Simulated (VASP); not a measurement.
# BaSr in VASP: further runs

The runs below take BaSr through single point, with PBEsol.

Everything below comes from runs of VASP 6.6.1. Logs are shortened: lines on timing, memory, paths and dates and some standing lists are left out, and cuts for length are marked.

**1. The cell of the first run**

The cell holds a slab with vacuum, 4 atoms: a = 4.278 Å, b = 6.921 Å, c = 16.096 Å, α = 90.00°, β = 90.00°, γ = 90.00°.

**2. Single point, PBEsol**

INCAR reads:

```
PREC = Accurate
ENCUT = 520
EDIFF = 1E-6
ISMEAR = 1
SIGMA = 0.05
LREAL = F
LASPH = T
NELM = 60
ALGO = Normal
ISIF = 2
LWAVE = F
LCHARG = T
LDIPOL = T
IDIPOL = 3
DIPOL = 0.5 0.5 0.500
GGA = PS
LELF = T
LVHAR = T
LVACPOTAV = T
NBANDS = 28
```

KPOINTS reads:

```
Automatic mesh
0
Gamma
  4 3 1
```

POSCAR reads:

```
BaSr
1.0
    4.2783540000      0.0000000000      0.0000000000
    0.0000000000      6.9208260000      0.0000000000
    0.0000000000      0.0000000000     16.0963522855
Ba Sr
2 2
Direct
    0.0000000000      0.0000000000      0.3106293843
    0.6876068858      0.0000000000      0.5631235386
    0.3438034429      0.5000000000      0.4368764614
    0.0314103287      0.5000000000      0.6893706157
```

Potentials or basis: VASP PAW PBE potentials, release 64 (Ba_sv, Sr_sv).

On the command line:

```console
$ cat potpaw_PBE.64/Ba_sv/POTCAR potpaw_PBE.64/Sr_sv/POTCAR > POTCAR
$ mpirun -np 1 vasp_std > vasp.out
```

OUTCAR:

```text
PREC = Accurate
   ENCUT = 520
   EDIFF = 1E-6
   ISMEAR = 1
   LREAL = F
   LASPH = T
   NELM = 60
   ISIF = 2
   GGA = PS

 ion  position               nearest neighbor table
   1  0.000  0.000  0.311-   3 4.27   3 4.27   2 4.28   3 4.90   3 4.90
   2  0.688  0.000  0.563-   4 4.27   4 4.27   3 4.27   3 4.27   1 4.28   4 4.90   4 4.90   3 4.90
                             3 4.90
   3  0.344  0.500  0.437-   1 4.27   1 4.27   2 4.27   2 4.27   4 4.28   1 4.90   1 4.90   2 4.90
                             2 4.90   4 5.02
   4  0.031  0.500  0.689-   2 4.27   2 4.27   3 4.28   2 4.90   2 4.90   3 5.02

  LATTYP: Found a simple orthorhombic cell.
 ALAT       =     4.2783540000
 B/A-ratio  =     1.6176375307
 C/A-ratio  =     3.7622768676

  Lattice vectors:

 A1 = (   4.2783540000,   0.0000000000,   0.0000000000)
 A2 = (   0.0000000000,   6.9208260000,   0.0000000000)
 A3 = (   0.0000000000,   0.0000000000,  16.0963522855)

Analysis of symmetry for initial positions (statically):
=====================================================================
 Subroutine PRICEL returns:
 Original cell was already a primitive cell.

 Routine SETGRP: Setting up the symmetry group for a
 simple orthorhombic supercell.

 Subroutine GETGRP returns: Found  2 space group operations
 (whereof  2 operations were pure point group operations)
 out of a pool of  8 trial point group operations.

The static configuration has the point symmetry C_1h.

Analysis of symmetry for dynamics (positions and initial velocities):
=====================================================================
 Subroutine PRICEL returns:
 Original cell was already a primitive cell.

 Routine SETGRP: Setting up the symmetry group for a
 simple orthorhombic supercell.

 Subroutine GETGRP returns: Found  2 space group operations
 (whereof  2 operations were pure point group operations)
 out of a pool of  8 trial point group operations.

The dynamic configuration has the point symmetry C_1h.

 Subroutine INISYM returns: Found  2 space group operations
 (whereof  2 operations are pure point group operations),
 and found     1 'primitive' translations

----------------------------------------------------------------------------------------

                                     Primitive cell
[... 75 lines left out ...]
   NELM   =     60;   NELMIN=  2; NELMDL= -5     # of ELM steps
   EDIFF  = 0.1E-05   stopping-criterion for ELM
   LREAL  =      F    real-space projection
   EDIFFG = 0.1E-04   stopping-criterion for IOM
   NSW    =      0    number of steps for IOM
   IBRION =     -1    ionic relax: 0-MD 1-quasi-New 2-CG
   NFREE  =      0    steps in history (QN), initial steepest desc. (CG)
   ISIF   =      2    stress and relaxation
   ISYM   =      2    0-nonsym 1-usesym 2-fastsym
   POTIM  = 0.5000    time-step for ionic-motion
   TEBEG  =    0.0;   TEEND  =   0.0 temperature during run
   PSTRESS=    0.0 pullay stress
   NELECT =      40.0000    total number of electrons
   NUPDOWN=      -1.0000    fix difference up-down
   EMIN   =  10.00;   EMAX   =-10.00  energy-range for DOS
   EFERMI =   0.00;   METHOD = LEGACY
   ISMEAR =     1;   SIGMA  =   0.05  broadening in eV -4-tet -1-fermi 0-gaus
   EFERMI_NEDOS =   21; number of points for ismear=-14 and -15
   IALGO  =     38    algorithm
   IMIX   =      4    mixing-type and parameters
     AMIX     =   0.40;   BMIX     =  1.00
     AMIX_MAG =   1.60;   BMIX_MAG =  1.00
  volume/ion in A,a.u.               =     119.15       804.08
  Fermi-wavevector in a.u.,A,eV,Ry     =   0.716761  1.354481  6.989935  0.513746
  Thomas-Fermi vector in A             =   1.805265
   LORBIT       =      0    0 simple, 1 ext, 2 COOP (PROOUT), +10 PAW based schemes
   GGA     = PS    functional components
   LHFCALC =     F    Hartree Fock is set to
   AEXX    =    0.0000 exact exchange contribution
   IVDW    =     0    specifies the selected vdW correction
   LEPSILON=     F    determine dielectric tensor
   LRPA    =     F    only Hartree local field effects (RPA)
 non-spin polarized calculation
 Methfessel and Paxton  Order N= 1 SIGMA  =   0.05
  energy-cutoff  :      520.00
  volume of cell :      476.61
 maximum number of plane-waves:     12888
 NGX is ok and might be reduce to    32

 dipolmoment           0.000000      0.000000     -0.104199 electrons x Angstroem

 number of electron      39.9999998 magnetization

 dipolmoment           0.000000      0.000000      0.022225 electrons x Angstroem

 Free energy of the ion-electron system (eV)
  ---------------------------------------------------
  ext. energy  EPLUGINS =         0.00000000
  ---------------------------------------------------
  free energy    TOTEN  =        -6.29273734 eV

  energy without entropy =       -6.29157512  energy(sigma->0) =       -6.29234993

 E-fermi :  -0.3149     XC(G=0):  -4.7163

 val. band max:       -0.3169829443   @ k =   0.2500   0.0000   0.0000
 cond. band min:      -0.2517651606   @ k =   0.5000   0.3333   0.0000
 fundamental gap:      0.0652177837
 Fermi energy:        -0.3148944076

 k-point     1 :       0.0000    0.0000    0.0000
  band No.  band energies     occupation
      1     -37.6665      2.00000
      2     -37.0443      2.00000
      3     -29.8219      2.00000
      4     -29.2948      2.00000
      5     -19.6709      2.00000
      6     -19.6467      2.00000
[... 175 lines left out ...]
     27       0.8139      0.00000
     28       0.9815      0.00000

------------------------ aborting loop because EDIFF is reached ----------------------------------------

  FORCE on cell =-STRESS in cart. coord.  units (eV):
  Direction    XX          YY          ZZ          XY          YZ          ZX
  --------------------------------------------------------------------------------------
  -------------------------------------------------------------------------------------
  Total       -0.8625749     -2.1365257     -1.3276514      0.0000000      0.0000000      0.3376379
  in kB       -2.8996479     -7.1821850     -4.4630581      0.0000000      0.0000000      1.1350099
  external PRESSURE =      -4.8482970 kB  Pullay stress =       0.0000000 kB

 VOLUME and BASIS-vectors are now :
 -----------------------------------------------------------------------------
  energy-cutoff  :      520.00
  volume of cell :      476.61
      direct lattice vectors                 reciprocal lattice vectors
     4.278354000  0.000000000  0.000000000     0.233734749  0.000000000  0.000000000
     0.000000000  6.920826000  0.000000000     0.000000000  0.144491423  0.000000000
     0.000000000  0.000000000 16.096352286     0.000000000  0.000000000  0.062125877

 POSITION                                       TOTAL-FORCE (eV/Angst)
 -----------------------------------------------------------------------------------
      0.00000      0.00000      5.00000        -0.079526      0.000000      0.101296
      2.94183      0.00000      9.06423        -0.161480      0.000000     -0.087605
      1.47091      3.46041      7.03212         0.115507      0.000000      0.200738
      0.13438      3.46041     11.09635         0.125499      0.000000     -0.214428
 -----------------------------------------------------------------------------------
    total drift:                                0.000039      0.000000      0.000260

  FREE ENERGIE OF THE ION-ELECTRON SYSTEM (eV)
  ---------------------------------------------------
  free  energy   TOTEN  =        -6.2927373371 eV

  energy  without entropy=       -6.2915751202  energy(sigma->0) =       -6.29234993
```

stdout:

```text
POSCAR found type information on POSCAR BaSr
 POSCAR found :  2 types and       4 ions
 scaLAPACK will be used
 -----------------------------------------------------------------------------
[... 39 lines left out ...]
|     Did not find any points to average over, which means that no vacuum     |
|     field-free region was found. Please increase the size of  your cell     |
|     in the dimension of the dipole correction to obtain accurate            |
|     workfunction values.                                                    |
|                                                                             |
 -----------------------------------------------------------------------------
```

Run time: 79 s. Hardware: 1 thread of Intel Xeon 6975P-C (Granite Rapids), shared host; peak memory 0.51 GiB.

Results:

| Property | Result |
| --- | --- |
| Free energy | -6.2927 eV |
| Largest force | 0.248 eV/Å |
| Band gap on the k mesh | zero (bands 20 and 21 overlap by 0.11 eV) |

Forces on the atoms (eV/Å):
```
Ba  -0.080  0.000  0.101
Ba  -0.161  0.000 -0.088
Sr   0.116  0.000  0.201
Sr   0.125  0.000 -0.214
```

Levels at points of the mesh, in eV from the Fermi level:
```csv
k point,band 16,band 17,band 18,band 19,band 20,band 21,band 22,band 23,band 24,band 25
"(0.00, 0.00, 0.00)",-13.95,-2.89,-1.90,-0.74,-0.52,0.19,0.25,0.43,0.67,0.73
"(0.50, 0.00, 0.00)",-14.10,-0.90,-0.68,-0.37,-0.16,-0.11,0.16,0.45,0.59,0.65
```

Caveat: the k points lie up to 0.37 Å⁻¹ apart; the PAW data sets were made with another functional, which shifts forces and pressure a little; spin-orbit coupling is left out, which moves the levels of the heavy elements.

**3. Single point, PBEsol**

This run uses another cell than the first one.

INCAR reads:

```
SYSTEM = BaSr
  PREC = Accurate
  ENCUT = 520
  EDIFF = 1E-6
  ISMEAR = 1
  SIGMA = 0.05
  LREAL = .False.
  LASPH = .True.
  NELM = 100
  ALGO = Normal
  ISIF = 2
  LWAVE = .False.
  LCHARG = .False.
  LDIPOL = .True.
  IDIPOL = 3
  DIPOL = 0.5 0.5 0.500
  GGA = PS
  NBANDS = 28
```

KPOINTS reads:

```
Automatic mesh
0
Gamma
  4 3 1
  0 0 0
```

POSCAR reads:

```
BaSr
1.0
    4.2783540000      0.0000000000      0.0000000000
    0.0000000000      6.9208260000      0.0000000000
    0.0000000000      0.0000000000     19.0963522855
Ba Sr
2 2
Direct
    0.0000000000      0.0000000000      0.3403791417
    0.6876068858      0.0000000000      0.5532069528
    0.3438034429      0.5000000000      0.4467930472
    0.0314103287      0.5000000000      0.6596208583
```

Potentials or basis: VASP PAW PBE potentials, release 64 (Ba_sv, Sr_sv).

On the command line:

```console
$ cat potpaw_PBE.64/Ba_sv/POTCAR potpaw_PBE.64/Sr_sv/POTCAR > POTCAR
$ mpirun -np 1 vasp_std > vasp.out
```

OUTCAR:

```text
SYSTEM = BaSr
   PREC = Accurate
   ENCUT = 520
   EDIFF = 1E-6
   ISMEAR = 1
   LREAL = .False.
   LASPH = .True.
   NELM = 100
   ISIF = 2
   GGA = PS

 ion  position               nearest neighbor table
   1  0.000  0.000  0.340-   3 4.27   3 4.27   2 4.28   3 4.90   3 4.90
   2  0.688  0.000  0.553-   4 4.27   4 4.27   3 4.27   3 4.27   1 4.28   4 4.90   4 4.90   3 4.90
                             3 4.90
   3  0.344  0.500  0.447-   1 4.27   1 4.27   2 4.27   2 4.27   4 4.28   1 4.90   1 4.90   2 4.90
                             2 4.90   4 5.02
   4  0.031  0.500  0.660-   2 4.27   2 4.27   3 4.28   2 4.90   2 4.90   3 5.02

[... 375 lines left out ...]
  -------------------------------------------------------------------------------------
  Total       -0.8691657     -2.1326186     -1.2950502      0.0000000      0.0000000      0.3407775
  in kB       -2.4627940     -6.0428068     -3.6695441      0.0000000      0.0000000      0.9655983
  external PRESSURE =      -4.0583816 kB  Pullay stress =       0.0000000 kB

 VOLUME and BASIS-vectors are now :
 -----------------------------------------------------------------------------
  energy-cutoff  :      520.00
  volume of cell :      565.44
      direct lattice vectors                 reciprocal lattice vectors
     4.278354000  0.000000000  0.000000000     0.233734749  0.000000000  0.000000000
     0.000000000  6.920826000  0.000000000     0.000000000  0.144491423  0.000000000
     0.000000000  0.000000000 19.096352286     0.000000000  0.000000000  0.052366022

 POSITION                                       TOTAL-FORCE (eV/Angst)
 -----------------------------------------------------------------------------------
      0.00000      0.00000      6.50000        -0.079143      0.000000      0.105818
      2.94183      0.00000     10.56423        -0.162005      0.000000     -0.088144
      1.47091      3.46041      8.53212         0.115781      0.000000      0.200865
      0.13438      3.46041     12.59635         0.125367      0.000000     -0.218540
 -----------------------------------------------------------------------------------
    total drift:                                0.000015      0.000000      0.000375

  FREE ENERGIE OF THE ION-ELECTRON SYSTEM (eV)
  ---------------------------------------------------
  free  energy   TOTEN  =        -6.2877906217 eV

  energy  without entropy=       -6.2866212635  energy(sigma->0) =       -6.28740084

 vacuum level on the upper side and lower side of the slab         1.533         1.493
```

stdout:

```text
POSCAR found type information on POSCAR BaSr
 POSCAR found :  2 types and       4 ions
 scaLAPACK will be used
 -----------------------------------------------------------------------------
|                                                                             |
|                                                                             |
|     You enforced a specific xc type in the INCAR file but a different       |
|     I HOPE YOU KNOW WHAT YOU ARE DOING!                                     |
|                                                                             |
 -----------------------------------------------------------------------------

 LDA part: xc-table for (Slater+PW92), standard interpolation
 POSCAR, INCAR and KPOINTS ok, starting setup
 FFT: planning ... GRIDC
 FFT: planning ... GRID_SOFT
 FFT: planning ... GRID
 WAVECAR not read
 entering main loop
```

Run time: 97 s. Hardware: 1 thread of Intel Xeon 6975P-C (Granite Rapids), shared host; peak memory 0.55 GiB.

Results:

```yaml
Free_energy: -6.2878 eV
Largest_force: 0.252 eV/Å
Band_gap_on_the_k_mesh: zero (bands 20 and 21 overlap by 0.11 eV)
```

Forces on the atoms (eV/Å):
```
Ba  -0.079  0.000  0.106
Ba  -0.162  0.000 -0.088
Sr   0.116  0.000  0.201
Sr   0.125  0.000 -0.219
```

Levels at points of the mesh, in eV from the Fermi level:
```csv
k point,band 17,band 18,band 19,band 20,band 21,band 22,band 23,band 24
"(0.00, 0.00, 0.00)",-2.89,-1.90,-0.73,-0.52,0.19,0.25,0.41,0.67
"(0.50, 0.00, 0.00)",-0.90,-0.68,-0.37,-0.16,-0.12,0.16,0.45,0.59
```

Caveat: the k points lie up to 0.37 Å⁻¹ apart; the PAW data sets were made with another functional, which shifts forces and pressure a little; spin-orbit coupling is left out, which moves the levels of the heavy elements.

(Continued in part 2 of 2.)

The gap in the log of VASP goes by the Fermi energy; the results here count the filled bands.